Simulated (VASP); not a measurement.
Runs of VASP 6.6.1 on Ca2C. It takes space group Fm-3m (No. 225, cubic). Conventional cell: a = 6.257 Å, b = 6.257 Å, c = 6.257 Å, α = 90.00°, β = 90.00°, γ = 90.00°. Within 3.6 Å of C (site symmetry m-3m) lie 8 Ca at 2.71 Å. Ca (site symmetry -43m) has 4 C at 2.71 Å and 6 Ca at 3.13 Å within 3.6 Å. 

| level | k mesh | grid for exact exchange (PRECFOCK) | share of exact exchange | screening parameter | gap on the mesh (eV) | pressure (GPa) |
| --- | --- | --- | --- | --- | --- | --- |
| r2SCAN | 4 × 4 × 4 | - | - | - | (a) | 0.4 |
| HSE06 | 4 × 4 × 4 | Normal | 0.25 | 0.2079 1/Å | 0.82 | 0.6 |
| PBE | 8 × 8 × 8 | - | - | - | 0.20 | 0.9 |
| PBE | 4 × 4 × 4 | - | - | - | 0.20 | 0.9 |

Alike in all rows: task single point; potentials or basis VASP PAW PBE potentials, release 64 (C, Ca_sv); no spin polarisation; cell as given; cutoff (eV) 520; smearing gaussian 0.01 eV.

Question: Fill in the values left out.

Answer: (a) 0.40.

Caveats: some runs use coarse meshes; the structure was generated, so it needn't be the stable form of Ca2C; semilocal functionals underestimate gaps, and a narrow one can read as zero (at least some runs); the PAW data sets were made with another functional, which shifts forces and pressure a little (at least some runs).

A k mesh can miss the band edges.

Wall times with 3 atoms in the input: PBE single point (2 runs), 33 to 81 s each; r2SCAN single point, 2.5 min; HSE06 single point, 35 min. They ran on one MPI rank of Intel Xeon 8481C. Launch command: `mpirun -np 1 vasp_std > vasp.out`. This isn't a like-for-like benchmark. The hosts were shared with other jobs.
